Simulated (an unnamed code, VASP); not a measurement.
One calculation of SiO2, two programs

```
CELL_PARAMETERS angstrom
7.04048 0.00000 0.00000
0.00000 6.91276 0.00000
0.00000 0.00000 7.04054
ATOMIC_POSITIONS crystal
Si 0.49980 0.49994 0.44736
Si 0.00020 0.50006 0.94736
Si 0.50020 0.99994 0.05264
Si 0.99980 0.00006 0.55264
Si 0.69736 0.74980 0.75009
Si 0.80264 0.25020 0.25009
Si 0.30264 0.24980 0.74991
Si 0.19736 0.75020 0.24991
O 0.56402 0.68133 0.57645
O 0.93598 0.31867 0.07645
O 0.43598 0.18133 0.92355
O 0.06402 0.81867 0.42355
O 0.17367 0.06826 0.68584
O 0.32633 0.93174 0.18584
O 0.82633 0.56826 0.81416
O 0.67367 0.43174 0.31416
O 0.06446 0.68187 0.07585
O 0.43554 0.31813 0.57585
O 0.93554 0.18187 0.42415
O 0.56446 0.81813 0.92415
O 0.67403 0.06853 0.18567
O 0.82597 0.93147 0.68567
O 0.32597 0.56853 0.31433
O 0.17403 0.43147 0.81433
```

Alike in both runs: task single point; functional r2SCAN; k mesh 4 × 4 × 4; occupations gaussian, width 0.02 eV; no spin polarisation.

```csv
,VASP,unnamed code
version,VASP 6.6.1,unnamed code
potentials or method,"VASP PAW PBE potentials, release 64 (Si, O)","scalar-relativistic, plane waves, PAW"
plane-wave cutoff (eV),520,500
valence electrons in the cell,128,128
```

|  | VASP | unnamed code | unnamed code less VASP |
| --- | --- | --- | --- |
| gap on the k mesh at the Fermi level (eV) | 6.35 | 6.35 | -0.001 |
| least direct gap on the mesh (eV) | 6.35 | 6.35 | -0.001 |

VASP's potentials were made for PBE, not for r2SCAN.

Time and hardware:

- unnamed code: 291 s of wall time on 4 threads of an Arm Neoverse V1, started by `dft run input.yaml --threads 4 --pin off --max-ram 10240MiB --backend cpu --events-out ev --progress --plain --runs-dir out`.

Each time is that of a single run on a host shared with other jobs, which can slow it. A time includes anything else that the run computed. The unnamed code was a development build. These times show the scale of the cost.
